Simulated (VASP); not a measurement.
Here is a VASP 6.6.1 calculation.

INCAR

```
PREC     = Accurate       # precision mode
ENCUT    = 520            # plane-wave cutoff, eV
EDIFF    = 1E-6           # SCF threshold, eV
ISMEAR   = -1             # smearing method
SIGMA    = 0.02           # smearing width, eV
LREAL    = Auto         
LASPH    = True           # aspherical terms in the spheres
NELM     = 80             # most SCF steps
ALGO     = Normal         # electronic algorithm
ISIF     = 2              # what is computed and relaxed
LWAVE    = False          # write WAVECAR
LCHARG   = True           # write CHGCAR
GGA      = PE             # functional
LELF     = True           # ELF
LVHAR    = True         
NBANDS   = 163            # bands
```

File KPOINTS:

```
regular mesh
0
Gamma
  1 1 1
```

The input POSCAR:

```
Si62C
1.0
   10.8600000000      0.0000000000      0.0000000000
    0.0000000000     10.8600000000      0.0000000000
    0.0000000000      0.0000000000     10.8600000000
Si C
62 1
Direct
    0.4999190608      0.0000809392      0.0023024862
    0.6284772560      0.1201355433      0.1296632597
    0.7488384899      0.2505706262      0.0005706262
    0.8801395948      0.3739668508      0.1239668508
    0.7501848987     -0.0092335175      0.2600010129
    0.8750244936      0.1244553407      0.3749755064
    0.0002312155     -0.0046771639      0.0001213628
    0.1268486188      0.1201072744      0.1231513812
    0.2507100368      0.2492899632     -0.0007100368
    0.3798927256      0.3731513812      0.1231513812
    0.5046771639      0.4997687845      0.0001213628
    0.6314239411      0.6254810313      0.1315532228
    0.7499675875      0.7500324125      0.0005639042
    0.8745189687      0.8685760589      0.1315532228
    0.2498786372     -0.0046771639      0.2497687845
    0.3743457643      0.1256542357      0.3754995396
    0.5046771639      0.2501213628      0.2497687845
    0.6314239411      0.3815532228      0.3754810313
    0.7660725599      0.5025037753      0.2525037753
    0.5002523020     -0.0002523020      0.5009453959
    0.6232245856      0.1262099448      0.6267754144
    0.7499675875      0.2505639042      0.5000324125
    0.8745189687      0.3815532228      0.6185760589
    0.7490546041     -0.0002523020      0.7497476980
    0.8745004604      0.1256542357      0.8756542357
    0.0023883978      0.4976116022     -0.0051476980
    0.1260331492      0.6198604052      0.1239668508
    0.2494293738      0.7511615101      0.0005706262
    0.3798644567      0.8715227440      0.1296632597
    0.0023883978      0.2448523020      0.2476116022
    0.1260331492      0.3739668508      0.3698604052
    0.2551476980      0.4976116022      0.2476116022
    0.3755446593      0.6249755064      0.3749755064
    0.5092335175      0.7498151013      0.2600010129
    0.6367004604      0.8632995396      0.4024453039
   -0.0100010129     -0.0092335175      0.4998151013
    0.1203367403      0.1201355433      0.6215227440
    0.2494293738      0.2505706262      0.5011615101
    0.3798644567      0.3796632597      0.6215227440
    0.5092335175      0.5100010129      0.4998151013
    0.6367004604      0.6524453039      0.6132995396
    0.8475546961      0.8632995396      0.6132995396
    0.2476975138      0.0000809392      0.7500809392
    0.3747844383      0.1252155617      0.8752155617
    0.4999190608      0.2523024862      0.7500809392
    0.6284772560      0.3796632597      0.8701355433
    0.7501848987      0.5100010129      0.7407664825
    0.8750244936      0.6249755064      0.8744553407
   -0.0025037753      0.7339274401      0.2525037753
    0.1184467772      0.8685760589      0.3754810313
   -0.0025037753      0.5025037753      0.4839274401
    0.1184467772      0.6254810313      0.6185760589
    0.2494360958      0.7500324125      0.5000324125
    0.3737900552      0.8767754144      0.6267754144
    0.0002312155      0.2501213628      0.7453228361
    0.1268486188      0.3731513812      0.8701072744
    0.2498786372      0.4997687845      0.7453228361
    0.3743457643      0.6254995396      0.8756542357
    0.5002523020      0.7509453959      0.7497476980
    0.6232245856      0.8767754144      0.8762099448
   -0.0100010129      0.7498151013      0.7407664825
    0.1203367403      0.8715227440      0.8701355433
    0.7140318600      0.7859681400      0.5359681400
```

Potentials or basis: VASP PAW PBE potentials, release 64 (Si, C).

Command:

```bash
$ cat potpaw_PBE.64/Si/POTCAR potpaw_PBE.64/C/POTCAR > POTCAR
$ mpirun -np 1 vasp_gam > vasp.out
```

Q: Predict the pressure.

A: 0.7 GPa.

Q: What does it give for the largest force?

A: 0.035 eV/Å.

Forces on the atoms (eV/Å):
```
Si   0.008 -0.008 -0.008
Si  -0.004 -0.001  0.004
Si  -0.005  0.006  0.006
Si  -0.009 -0.001 -0.001
Si   0.010 -0.007 -0.017
Si  -0.015  0.001  0.015
Si  -0.008  0.004  0.001
Si   0.001 -0.010 -0.001
Si  -0.012  0.012  0.012
Si   0.010 -0.001 -0.001
Si  -0.004  0.008  0.001
Si  -0.002 -0.010 -0.013
Si  -0.010  0.010  0.022
Si   0.010  0.002 -0.013
Si  -0.001  0.004  0.008
Si  -0.004  0.004 -0.001
Si  -0.004  0.001  0.008
Si  -0.002 -0.013 -0.010
Si   0.000  0.007  0.007
Si  -0.010  0.010  0.026
Si   0.016 -0.024 -0.016
Si  -0.010  0.022  0.010
Si   0.010 -0.013  0.002
Si  -0.026  0.010  0.010
Si   0.001  0.004  0.004
Si   0.000  0.000 -0.005
Si   0.001  0.009 -0.001
Si  -0.006  0.005  0.006
Si   0.001  0.004  0.004
Si   0.000 -0.005  0.000
Si   0.001 -0.001  0.009
Si   0.005  0.000  0.000
Si  -0.001  0.015  0.015
Si   0.007 -0.010 -0.017
Si  -0.013  0.013 -0.029
Si   0.017 -0.007 -0.010
Si  -0.004 -0.001  0.004
Si  -0.006  0.006  0.005
Si   0.001  0.004  0.004
Si   0.007 -0.017 -0.010
Si  -0.013 -0.029  0.013
Si   0.029  0.013  0.013
Si   0.008 -0.008 -0.008
Si   0.002 -0.002 -0.002
Si   0.008 -0.008 -0.008
Si  -0.004  0.004 -0.001
Si   0.010 -0.017 -0.007
Si  -0.015  0.015  0.001
Si  -0.007  0.000  0.007
Si   0.013  0.002 -0.010
Si  -0.007  0.007  0.000
Si   0.013 -0.010  0.002
Si  -0.022  0.010  0.010
Si   0.024 -0.016 -0.016
Si  -0.008  0.001  0.004
Si   0.001 -0.001 -0.010
Si  -0.001  0.008  0.004
Si  -0.004 -0.001  0.004
Si  -0.010  0.026  0.010
Si   0.016 -0.016 -0.024
Si   0.017 -0.010 -0.007
Si  -0.004  0.004 -0.001
C    0.005 -0.005 -0.005
```

Caveat: the k points lie up to 0.58 Å⁻¹ apart.

Run time: the PBE single point behind this (63 atoms in its input) took 4.2 min of wall time on one MPI rank of Intel Xeon Platinum 8488C (Sapphire Rapids). The host was shared, so the time is rough.
